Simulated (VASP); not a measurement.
Input of a VASP 6.6.1 run:

File INCAR:

```
PREC = Accurate
ENCUT = 500
EDIFF = 1E-6
ISMEAR = 0
SIGMA = 0.15
LREAL = F
LASPH = T
NELM = 120
ALGO = Normal
ISIF = 2
LWAVE = F
LCHARG = F
GGA = PE
NBANDS = 40
GGA_COMPAT = F
```

KPOINTS

```
regular mesh
0
Gamma
  3 3 3
```

File POSCAR:

```
Ge2Bi2S
1.0
   -2.0346176419      3.2184320120      4.6826788919
    2.0346176419     -3.2184320120      4.6826788919
    2.0346176419      3.2184320120     -4.6826788919
Ge Bi S
2 2 1
Direct
    0.7047838483      0.5000000000      0.2047838483
    0.2952161517      0.5000000000      0.7952161517
    0.2635168056      0.7635168056      0.5000000000
    0.7364831944      0.2364831944      0.5000000000
    0.0000000000      0.0000000000      0.0000000000
```

Potentials or basis: VASP PAW PBE potentials, release 64 (Ge_d, Bi_d, S).

Command:

```console
$ cat potpaw_PBE.64/Ge_d/POTCAR potpaw_PBE.64/Bi_d/POTCAR potpaw_PBE.64/S/POTCAR > POTCAR
$ mpirun -np 1 vasp_std > vasp.out
```

Task: What does it give for the band gap on the k mesh?

Result: Zero (bands 32 and 33 overlap by 0.71 eV).

Task: Predict the largest force.

Result: 0.025 eV/Å.

Task: Estimate the pressure.

Result: -0.2 GPa.

Stress tensor (GPa, compression positive):
```
-0.43  0.00  0.00
 0.00  0.08  0.00
 0.00  0.00 -0.21
```

Caveat: the k points lie up to 0.56 Å⁻¹ apart, too coarse for converged energies and pressures of a metal; spin-orbit coupling is left out, which moves the levels of the heavy elements.

Timing: the PBE single point behind this (5 atoms in its input) needed 56 s of wall time on one MPI rank of Intel Xeon 8481C. The host was shared with other jobs, which can slow a run.
